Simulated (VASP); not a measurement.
Ge: electric field gradients with PBE

Crystal: Ge.

```xyz
1
Lattice="2.7478 0.0000 0.0000 0.0000 2.7478 0.0000 0.0000 0.0000 2.7478" Properties=species:S:1:pos:R:3 pbc="T T T"
Ge    0.0000    0.0000    0.0000
```

This isn't the form of Ge at room conditions, which is diamond.

```yaml
Program: VASP 6.6.1
Task: electric field gradients
Functional: PBE
Potentials_or_basis: VASP PAW PBE potentials, release 64 (Ge_d)
Cutoff: 410 eV
k_mesh: 13 × 13 × 13
Occupations: fermi-dirac, width 0.05 eV
Spin: no spin polarisation
Dipole_correction: no
Further_INCAR_settings: ALGO = Normal; EDIFF = 1e-08; NBANDS = 13
```

```
Pressure                                : -2.8 GPa
Band gap on the k mesh                  : zero (bands 7 and 8 overlap by 8.53 eV)
Largest electric field gradient by atom : under 0.05 V/Å² on every atom
```

Levels at points of the mesh, in eV from the Fermi level:
```
           k point  band 4  band 5  band 6  band 7  band 8  band 9  band 10  band 11
(0.00, 0.00, 0.00)  -24.47  -24.47  -12.47    6.31    6.31    6.31     9.81     9.81
```

It took 10 s on 1 thread of Intel Xeon 8481C, on a shared host, peak memory 0.13 GiB.
